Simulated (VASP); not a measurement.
Input of a VASP 6.6.1 run:

File INCAR:

```
SYSTEM = Si
PREC = Accurate
ENCUT = 500
EDIFF = 1E-6
ISMEAR = 0
SIGMA = 0.02
LREAL = .FALSE.
LASPH = .TRUE.
NELM = 120
ALGO = Normal
ISIF = 2
LWAVE = .FALSE.
LCHARG = .FALSE.
GGA = PE
IVDW = 12
NBANDS = 11
GGA_COMPAT = .FALSE.
```

The input KPOINTS:

```
Automatic mesh
0
G
  12 12 12
  0 0 0
```

Contents of POSCAR:

```
Si
1.0
    0.0000000000      2.7107384823      2.7107384823
    2.7107384823      0.0000000000      2.7107384823
    2.7107384823      2.7107384823      0.0000000000
Si
2
Direct
    0.0000000000      0.0000000000      0.0000000000
    0.2500000000      0.2500000000      0.2500000000
```

Potentials or basis: VASP PAW PBE potentials, release 64 (Si).

Run with:

```bash
$ cat potpaw_PBE.64/Si/POTCAR > POTCAR
$ mpirun -np 1 vasp_std > vasp.out
```

Q: What does it give for the pressure?

A: -0.1 GPa.

Q: Predict the dispersion energy per atom.

A: -0.316 eV.

Q: Predict the band gap on the k mesh.

A: 0.56 eV (least direct gap 2.57 eV).

A k mesh can miss the band edges.

Cost: the PBE+D3(BJ) single point behind this (2 atoms in its input) needed 18 s of wall time on one MPI rank of Intel Xeon 8481C. The host was shared, so the time is rough.
